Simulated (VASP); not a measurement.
# LuH2Ru (P1) in VASP: single point with PBE

Aim: the single point of LuH2Ru with PBE.

All numbers are computed with VASP 6.6.1; they aren't measurements. Logs are shortened: lines on timing, memory, paths and dates and some standing lists are left out, and cuts for length are marked.

### 1 The cell of the first run

The typed cell holds 4 atoms: a = 3.908 Å, b = 3.955 Å, c = 4.116 Å, α = 60.58°, β = 58.98°, γ = 60.01°.

### 2 Single point, PBE

INCAR

```
SYSTEM = LuH2Ru
PREC     = Accurate       ! precision mode
ENCUT    = 520            ! plane-wave cutoff, eV
EDIFF    = 1E-6           ! SCF threshold, eV
ISMEAR   = 0              ! smearing method
SIGMA    = 0.1            ! smearing width, eV
LREAL    = .False.        ! projectors in reciprocal space
LASPH    = .True.         ! aspherical terms in the spheres
NELM     = 120            ! most SCF steps
ALGO     = Normal         ! electronic algorithm
ISIF     = 2              ! what is computed and relaxed
LWAVE    = .False.        ! write WAVECAR
LCHARG   = .False.        ! write CHGCAR
GGA      = PE             ! functional
NBANDS   = 28             ! bands
GGA_COMPAT= .False.
```

KPOINTS

```
Automatic mesh
0
Gamma
  5 4 4
  0 0 0
```

POSCAR

```
LuH2Ru
1.0
    0.0661930000      2.8116800000      2.7127550000
    2.8210000000      0.0063890000      2.7725600000
    2.8850250000      2.9355100000     -0.0576360000
Lu H Ru
1 2 1
Direct
    0.9945531233      0.0057778477      0.9884861437
    0.3763260916     -0.0403591619      0.3834459122
    0.7606103228      0.7282599339      0.8098379208
    0.4813855298      0.5122326370      0.4769713880
```

Potentials or basis: VASP PAW PBE potentials, release 64 (Lu, H, Ru_pv).

Command:

```bash
$ cat potpaw_PBE.64/Lu/POTCAR potpaw_PBE.64/H/POTCAR potpaw_PBE.64/Ru_pv/POTCAR > POTCAR
$ mpirun -np 1 vasp_std > vasp.out
```

OUTCAR:

```text
SYSTEM = LuH2Ru
   PREC = Accurate
   ENCUT = 520
   EDIFF = 1E-6
   ISMEAR = 0
   LREAL = .False.
   LASPH = .True.
   NELM = 120
   ISIF = 2
   GGA = PE

 ion  position               nearest neighbor table
   1  0.995  0.006  0.988-   2 2.15   2 2.19   3 2.25   4 2.76   4 2.79   4 2.80   4 2.80   4 2.84
                             4 2.94
   2  0.376  0.960  0.383-   4 1.49   1 2.15   1 2.19
   3  0.761  0.728  0.810-   1 2.25
   4  0.481  0.512  0.477-   2 1.49   1 2.76   1 2.79   1 2.80   1 2.80   1 2.84   1 2.94

  LATTYP: Found a triclinic cell.
 ALAT       =     6.9702441387
 B/A-ratio  =     0.5674690293
 C/A-ratio  =     0.8239996164
 COS(alpha) =     0.0034515199
 COS(beta)  =     0.4324643930
 COS(gamma) =     0.8575519404

  Lattice vectors:

 A1 = (  -5.7060250000,  -2.9418990000,  -2.7149240000)
 A2 = (  -2.8210000000,  -0.0063890000,  -2.7725600000)
 A3 = (  -0.1302180000,  -5.7408010000,   0.1174410000)

Analysis of symmetry for initial positions (statically):
=====================================================================
 Subroutine PRICEL returns:
 Original cell was already a primitive cell.

 Routine SETGRP: Setting up the symmetry group for a
 triclinic supercell.

 Subroutine GETGRP returns: Found  1 space group operations
 (whereof  1 operations were pure point group operations)
 out of a pool of  2 trial point group operations.

The static configuration has the point symmetry C_1 .

Analysis of symmetry for dynamics (positions and initial velocities):
=====================================================================
 Subroutine PRICEL returns:
 Original cell was already a primitive cell.

 Routine SETGRP: Setting up the symmetry group for a
 triclinic supercell.

 Subroutine GETGRP returns: Found  1 space group operations
 (whereof  1 operations were pure point group operations)
 out of a pool of  2 trial point group operations.

The dynamic configuration has the point symmetry C_1 .

 Subroutine INISYM returns: Found  1 space group operations
 (whereof  1 operations are pure point group operations),
 and found     1 'primitive' translations

----------------------------------------------------------------------------------------

                                     Primitive cell

[... 91 lines left out ...]
   LASPH  =      T    aspherical Exc in radial PAW
   ENCUT  =  520.0 eV  38.22 Ry    6.18 a.u.   7.27  7.35  7.65*2*pi/ulx,y,z
   NELM   =    120;   NELMIN=  2; NELMDL= -5     # of ELM steps
   EDIFF  = 0.1E-05   stopping-criterion for ELM
   LREAL  =      F    real-space projection
   EDIFFG = 0.1E-04   stopping-criterion for IOM
   NSW    =      0    number of steps for IOM
   IBRION =     -1    ionic relax: 0-MD 1-quasi-New 2-CG
   NFREE  =      0    steps in history (QN), initial steepest desc. (CG)
   ISIF   =      2    stress and relaxation
   ISYM   =      2    0-nonsym 1-usesym 2-fastsym
   POTIM  = 0.5000    time-step for ionic-motion
   TEBEG  =    0.0;   TEEND  =   0.0 temperature during run
   PSTRESS=    0.0 pullay stress
   NELECT =      41.0000    total number of electrons
   NUPDOWN=      -1.0000    fix difference up-down
   EMIN   =  10.00;   EMAX   =-10.00  energy-range for DOS
   EFERMI =   0.00;   METHOD = LEGACY
   ISMEAR =     0;   SIGMA  =   0.10  broadening in eV -4-tet -1-fermi 0-gaus
   EFERMI_NEDOS =   21; number of points for ismear=-14 and -15
   IALGO  =     38    algorithm
   IMIX   =      4    mixing-type and parameters
     AMIX     =   0.40;   BMIX     =  1.00
     AMIX_MAG =   1.60;   BMIX_MAG =  1.00
  volume/ion in A,a.u.               =      11.21        75.62
  Fermi-wavevector in a.u.,A,eV,Ry     =   1.589162  3.003081 34.360654  2.525437
  Thomas-Fermi vector in A             =   2.688054
   LORBIT       =      0    0 simple, 1 ext, 2 COOP (PROOUT), +10 PAW based schemes
   GGA     = PE    functional components
   LHFCALC =     F    Hartree Fock is set to
   AEXX    =    0.0000 exact exchange contribution
   IVDW    =     0    specifies the selected vdW correction
   LEPSILON=     F    determine dielectric tensor
   LRPA    =     F    only Hartree local field effects (RPA)
 non-spin polarized calculation
 Gauss-broadening in eV      SIGMA  =   0.10
  energy-cutoff  :      520.00
  volume of cell :       44.82
 maximum number of plane-waves:      1229
 NGX is ok and might be reduce to    30
   NGX = 15   NGY = 15   NGZ = 15

 number of electron      41.0000002 magnetization

 Free energy of the ion-electron system (eV)
  ---------------------------------------------------
  ext. energy  EPLUGINS =         0.00000000
  ---------------------------------------------------
  free energy    TOTEN  =       -19.93853563 eV

  energy without entropy =      -19.92765189  energy(sigma->0) =      -19.93309376

 E-fermi :   5.3597     XC(G=0): -12.0404

 val. band max:        5.3288478268   @ k =  -0.2000   0.5000   0.2500
 cond. band min:       5.3642663436   @ k =  -0.4000  -0.2500   0.2500
 fundamental gap:      0.0354185169
 Fermi energy:         5.3596761254

 k-point     1 :       0.0000    0.0000    0.0000
  band No.  band energies     occupation
      1     -50.1618      2.00000
      2     -36.7442      2.00000
      3     -36.4094      2.00000
      4     -36.2561      2.00000
      5     -20.8955      2.00000
      6     -20.8417      2.00000
[... 733 lines left out ...]
     27      12.5326      0.00000
     28      14.3641      0.00000

 [... further k-points ...]

------------------------ aborting loop because EDIFF is reached ----------------------------------------

  FORCE on cell =-STRESS in cart. coord.  units (eV):
  Direction    XX          YY          ZZ          XY          YZ          ZX
  --------------------------------------------------------------------------------------
  -------------------------------------------------------------------------------------
  Total        3.0778954      0.4717860      3.8001283     -0.7155748     -0.2083335      1.7495035
  in kB      110.0172677     16.8636689    135.8329879    -25.5777331     -7.4467393     62.5348046
  external PRESSURE =      87.5713081 kB  Pullay stress =       0.0000000 kB

 VOLUME and BASIS-vectors are now :
 -----------------------------------------------------------------------------
  energy-cutoff  :      520.00
  volume of cell :       44.82
      direct lattice vectors                 reciprocal lattice vectors
     0.066193000  2.811680000  2.712755000    -0.181585253  0.182081652  0.184338185
     2.821000000  0.006389000  2.772560000     0.181275761 -0.174690069  0.176637177
     2.885025000  2.935510000 -0.057636000     0.173530819  0.166635697 -0.176946603

 POSITION                                       TOTAL-FORCE (eV/Angst)
 -----------------------------------------------------------------------------------
      2.93394      5.69811      2.65703        -0.085621      0.169377     -0.064668
      3.83831      2.18985      3.65944         1.787996     -1.264865      1.542248
      4.44117      4.52053      4.03582        -0.089164      0.389892     -0.170552
      2.85295      2.75693      2.69859        -1.613211      0.705596     -1.307028
 -----------------------------------------------------------------------------------
    total drift:                                0.000283     -0.000107      0.000701

  FREE ENERGIE OF THE ION-ELECTRON SYSTEM (eV)
  ---------------------------------------------------
  free  energy   TOTEN  =       -19.9385356309 eV

  energy  without entropy=      -19.9276518931  energy(sigma->0) =      -19.93309376
```

Wall time 57 s (1 thread of Intel Xeon 8481C, shared host); peak memory 0.22 GiB.

What came out:

```yaml
Free_energy: -19.9385 eV
Pressure: 8.8 GPa
Largest_force: 2.679 eV/Å
Band_gap_on_the_k_mesh: zero (an odd number of electrons rules out a gap without spin polarisation)
```

Forces on the atoms (eV/Å):
```
Lu  -0.086  0.169 -0.065
H    1.788 -1.265  1.542
H   -0.089  0.390 -0.171
Ru  -1.613  0.706 -1.307
```

Caveat: the k points lie up to 0.48 Å⁻¹ apart, too coarse for converged energies and pressures of a metal; spin-orbit coupling is left out, which moves the levels of the heavy elements; an odd number of electrons without spin polarisation forces a metal; a magnetic or distorted state may lie lower.

The gap in the log of VASP goes by the Fermi energy; the results here count the filled bands.